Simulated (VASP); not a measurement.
# Ta in VASP: a series of runs, part 2 of 2

VASP 6.6.1. The steps go on from the part before.

## 3. Electric field gradients, PBEsol (zz strain of +1 %)

File INCAR:

```
SYSTEM = Ta
ALGO = Normal ; EDIFF = 1E-8
ENCUT = 400 ; GGA = PS
GGA_COMPAT = .False. ; ISIF = 2
ISMEAR = -1 ; LASPH = .True.
LCHARG = .False. ; LEFG = .True.
LREAL = .False. ; LWAVE = .False.
NBANDS = 12 ; NELM = 120
PREC = Accurate ; SIGMA = 0.05
```

File KPOINTS:

```
k-points
0
Gamma
  15 15 15
  0 0 0
```

File POSCAR:

```
Ta
1.0
   -1.6512800000      1.6512800000      1.6677928000
    1.6512800000     -1.6512800000      1.6677928000
    1.6512800000      1.6512800000     -1.6677928000
Ta
1
Direct
    0.0000000000      0.0000000000      0.0000000000
```

Potentials or basis: VASP PAW PBE potentials, release 64 (Ta_pv).

Started as:

```bash
$ cat potpaw_PBE.64/Ta_pv/POTCAR > POTCAR
$ mpirun -np 1 vasp_std > vasp.out
```

OUTCAR:

```text
SYSTEM = Ta
   EDIFF = 1E-8
   ENCUT = 400
   GGA = PS
   ISIF = 2
   ISMEAR = -1
   LASPH = .True.
   LREAL = .False.
   NELM = 120
   PREC = Accurate

 ion  position               nearest neighbor table
   1  0.000  0.000  0.000-

  LATTYP: Found a body centered tetragonal cell.
 ALAT       =     3.3025600000
 C/A-ratio  =     1.0100000000

  Lattice vectors:

 A1 = (  -1.6512800000,   1.6512800000,   1.6677928000)
 A2 = (   1.6512800000,  -1.6512800000,   1.6677928000)
 A3 = (   1.6512800000,   1.6512800000,  -1.6677928000)

Analysis of symmetry for initial positions (statically):
=====================================================================
 Subroutine PRICEL returns:
 Original cell was already a primitive cell.

 Routine SETGRP: Setting up the symmetry group for a
 body centered tetragonal supercell.

 Subroutine GETGRP returns: Found 16 space group operations
 (whereof 16 operations were pure point group operations)
[... 539 lines left out ...]

 VOLUME and BASIS-vectors are now :
 -----------------------------------------------------------------------------
  energy-cutoff  :      400.00
  volume of cell :       18.19
      direct lattice vectors                 reciprocal lattice vectors
    -1.651280000  1.651280000  1.667792800     0.000000000  0.302795407  0.299797433
     1.651280000 -1.651280000  1.667792800     0.302795407  0.000000000  0.299797433
     1.651280000  1.651280000 -1.667792800     0.302795407  0.302795407  0.000000000

 POSITION                                       TOTAL-FORCE (eV/Angst)
 -----------------------------------------------------------------------------------
      0.00000      0.00000      0.00000        -0.000000      0.000000      0.000000
 -----------------------------------------------------------------------------------
    total drift:                                0.000000     -0.000000      0.000000

  FREE ENERGIE OF THE ION-ELECTRON SYSTEM (eV)
  ---------------------------------------------------
  free  energy   TOTEN  =       -12.5459159015 eV

  energy  without entropy=      -12.5351706178  energy(sigma->0) =      -12.54054326

 Electric field gradients (V/A^2)
---------------------------------------------------------------------
 ion       V_xx      V_yy      V_zz      V_xy      V_xz      V_yz
---------------------------------------------------------------------
   1      -2.954    -2.954     5.909    -0.001    -0.001    -0.001
---------------------------------------------------------------------

 Electric field gradients after diagonalization (V/A^2)
 (convention: |V_zz| > |V_xx| > |V_yy|)
----------------------------------------------------------------------
 ion       V_xx      V_yy      V_zz     asymmetry (V_yy - V_xx)/ V_zz
----------------------------------------------------------------------
   1      -2.955    -2.954     5.909       0.000
----------------------------------------------------------------------

           NMR quadrupolar parameters

 Cq : quadrupolar parameter    Cq=e*Q*V_zz/h
 eta: asymmetry parameters     (V_yy - V_xx)/ V_zz
 Q  : nuclear electric quadrupole moment in mb (millibarn)
----------------------------------------------------------------------
 ion       Cq(MHz)       eta       Q (mb)
----------------------------------------------------------------------
   1       0.014       0.000       1.000
----------------------------------------------------------------------
```

OSZICAR:

```text
N       E                     dE             d eps       ncg     rms          rms(c)
DAV:   1     0.505383987688E+02    0.50538E+02   -0.52758E+03  6948   0.719E+02
DAV:   2    -0.122236169017E+02   -0.62762E+02   -0.61282E+02  7776   0.217E+02
DAV:   3    -0.130661091080E+02   -0.84249E+00   -0.83599E+00  8184   0.244E+01
DAV:   4    -0.130682370190E+02   -0.21279E-02   -0.21278E-02  7776   0.133E+00
DAV:   5    -0.130682443834E+02   -0.73644E-05   -0.73634E-05  8284   0.724E-02    0.136E+01
DAV:   6    -0.126654434498E+02    0.40280E+00   -0.31969E-01  8204   0.596E+00    0.653E+00
DAV:   7    -0.125472654410E+02    0.11818E+00   -0.26954E-01  8068   0.506E+00    0.373E-01
DAV:   8    -0.125459474040E+02    0.13180E-02   -0.92383E-03  7476   0.761E-01    0.129E-01
DAV:   9    -0.125459195435E+02    0.27860E-04   -0.10758E-04  8140   0.105E-01    0.230E-02
DAV:  10    -0.125459158782E+02    0.36653E-05   -0.26454E-06  7600   0.170E-02    0.242E-03
DAV:  11    -0.125459159414E+02   -0.63191E-07   -0.12000E-07  7804   0.378E-03    0.283E-04
DAV:  12    -0.125459158949E+02    0.46486E-07   -0.14189E-09  4852   0.412E-04    0.578E-05
DAV:  13    -0.125459159015E+02   -0.65877E-08   -0.19264E-10  4024   0.157E-04
   1 F= -.12545916E+02 E0= -.12540543E+02  d E =-.107453E-01
```

Run time: 31 s. Hardware: 1 thread of Intel Xeon 8481C, shared host; peak memory 0.16 GiB.

What came out:

```
Free energy                             : -12.5459 eV
Pressure                                : -5.8 GPa
Band gap on the k mesh                  : zero (an odd number of electrons rules out a gap without spin polarisation)
Largest electric field gradient by atom : Ta +5.9 V/Å²
```

Stress tensor (GPa, compression positive):
```
-5.44  0.00  0.00
 0.00 -5.44  0.00
 0.00  0.00 -6.54
```

Levels at points of the mesh, in eV from the Fermi level:
| k point | band 1 | band 2 | band 3 | band 4 | band 5 | band 6 | band 7 | band 8 | band 9 | band 10 |
| --- | --- | --- | --- | --- | --- | --- | --- | --- | --- | --- |
| (0.00, 0.00, 0.00) | -33.06 | -33.06 | -33.06 | -7.89 | 0.68 | 0.68 | 0.81 | 3.87 | 4.04 | 14.63 |

Electric field gradients, principal values (V/Å²):
```
atom   least  middle  greatest (by size)
1 Ta  -2.954  -2.955               5.909
```

Caveat: the cell differs from its parent crystal (zz strain of +1 %); the cell stands under tension; without QUAD_EFG the Cq values of the log hold for a quadrupole moment of 1 mb, not for the nuclei; the PAW data sets were made with another functional, which shifts forces and pressure a little; spin-orbit coupling is left out, which moves the levels of the heavy elements.

## 4. Electric field gradients, PBEsol (zz strain of -1 %)

File INCAR:

```
ALGO = Normal
EDIFF = 1E-8
ENCUT = 400
GGA = PS
GGA_COMPAT = False
ISIF = 2
ISMEAR = -1
LASPH = True
LCHARG = False
LEFG = True
LREAL = False
LWAVE = False
NBANDS = 12
NELM = 120
PREC = Accurate
SIGMA = 0.05
```

File KPOINTS:

```
k-points
0
Gamma
  15 15 15
```

File POSCAR:

```
Ta
1.0
   -1.6512800000      1.6512800000      1.6347672000
    1.6512800000     -1.6512800000      1.6347672000
    1.6512800000      1.6512800000     -1.6347672000
Ta
1
Direct
    0.0000000000      0.0000000000      0.0000000000
```

Potentials or basis: VASP PAW PBE potentials, release 64 (Ta_pv).

Started as:

```bash
$ cat potpaw_PBE.64/Ta_pv/POTCAR > POTCAR
$ mpirun -np 1 vasp_std > vasp.out
```

OUTCAR:

```text
EDIFF = 1E-8
   ENCUT = 400
   GGA = PS
   ISIF = 2
   ISMEAR = -1
   LASPH = True
   LREAL = False
   NELM = 120
   PREC = Accurate

 ion  position               nearest neighbor table
   1  0.000  0.000  0.000-

  LATTYP: Found a body centered tetragonal cell.
 ALAT       =     3.3025600000
 C/A-ratio  =     0.9900000000

  Lattice vectors:

[... 566 lines left out ...]
 -----------------------------------------------------------------------------------
    total drift:                                0.000000     -0.000000      0.000000

  FREE ENERGIE OF THE ION-ELECTRON SYSTEM (eV)
  ---------------------------------------------------
  free  energy   TOTEN  =       -12.5545342109 eV

  energy  without entropy=      -12.5445611665  energy(sigma->0) =      -12.54954769

 Electric field gradients (V/A^2)
---------------------------------------------------------------------
 ion       V_xx      V_yy      V_zz      V_xy      V_xz      V_yz
---------------------------------------------------------------------
   1       3.095     3.095    -6.189    -0.000    -0.000    -0.000
---------------------------------------------------------------------

 Electric field gradients after diagonalization (V/A^2)
 (convention: |V_zz| > |V_xx| > |V_yy|)
----------------------------------------------------------------------
 ion       V_xx      V_yy      V_zz     asymmetry (V_yy - V_xx)/ V_zz
----------------------------------------------------------------------
   1       3.095     3.094    -6.189       0.000
----------------------------------------------------------------------

           NMR quadrupolar parameters

 Cq : quadrupolar parameter    Cq=e*Q*V_zz/h
 eta: asymmetry parameters     (V_yy - V_xx)/ V_zz
 Q  : nuclear electric quadrupole moment in mb (millibarn)
----------------------------------------------------------------------
 ion       Cq(MHz)       eta       Q (mb)
----------------------------------------------------------------------
   1      -0.015       0.000       1.000
----------------------------------------------------------------------
```

stdout:

```text
POSCAR found type information on POSCAR Ta
 POSCAR found :  1 types and       1 ions
 scaLAPACK will be used
 -----------------------------------------------------------------------------
|                                                                             |
|                                                                             |
|     You enforced a specific xc type in the INCAR file but a different       |
|     I HOPE YOU KNOW WHAT YOU ARE DOING!                                     |
|                                                                             |
 -----------------------------------------------------------------------------

 LDA part: xc-table for (Slater+PW92), standard interpolation
 POSCAR, INCAR and KPOINTS ok, starting setup
 FFT: planning ... GRIDC
 FFT: planning ... GRID_SOFT
 FFT: planning ... GRID
 WAVECAR not read
 entering main loop
ion   1
```

Run time: 28 s. Hardware: 1 thread of Intel Xeon 8481C, shared host; peak memory 0.16 GiB.

What came out:

| Quantity | Value |
| --- | --- |
| Free energy | -12.5545 eV |
| Pressure | -2.0 GPa |
| Band gap on the k mesh | zero (an odd number of electrons rules out a gap without spin polarisation) |
| Largest electric field gradient by atom | Ta -6.2 V/Å² |

Stress tensor (GPa, compression positive):
```
-2.35  0.00  0.00
 0.00 -2.35  0.00
 0.00  0.00 -1.18
```

Levels at points of the mesh, in eV from the Fermi level:
| k point | band 3 | band 4 | band 5 | band 6 | band 7 | band 8 |
| --- | --- | --- | --- | --- | --- | --- |
| (0.00, 0.00, 0.00) | -32.98 | -7.97 | 0.64 | 0.77 | 0.77 | 3.94 |

Electric field gradients, principal values (V/Å²):
| atom | least | middle | greatest (by size) |
| --- | --- | --- | --- |
| 1 Ta | 3.094 | 3.095 | -6.189 |

Caveat: the cell differs from its parent crystal (zz strain of -1 %); without QUAD_EFG the Cq values of the log hold for a quadrupole moment of 1 mb, not for the nuclei; the PAW data sets were made with another functional, which shifts forces and pressure a little; spin-orbit coupling is left out, which moves the levels of the heavy elements.

## 5. Summary

| cell | gap on the mesh (eV) | pressure (GPa) |
| --- | --- | --- |
| a = 2.851 Å, angles 109.2°, 1 atom | none | -3.9 |
| a = 2.870 Å, angles 109.7, 109.7, 108.9°, 1 atom | none | -5.8 |
| a = 2.851 Å, angles 109.2, 109.2, 110.0°, 1 atom | none | -2.0 |

Alike in all rows: task electric field gradients; level PBEsol; potentials or basis VASP PAW PBE potentials, release 64 (Ta_pv); no spin polarisation; k mesh 15 × 15 × 15; cutoff (eV) 400; smearing fermi-dirac 0.05 eV.

Caveats: the PAW data sets were made with another functional, which shifts forces and pressure a little; spin-orbit coupling is left out, which moves the levels of the heavy elements; the cell stands under tension (at least some runs).

Absolute energies hang on the potentials; compare differences alone.
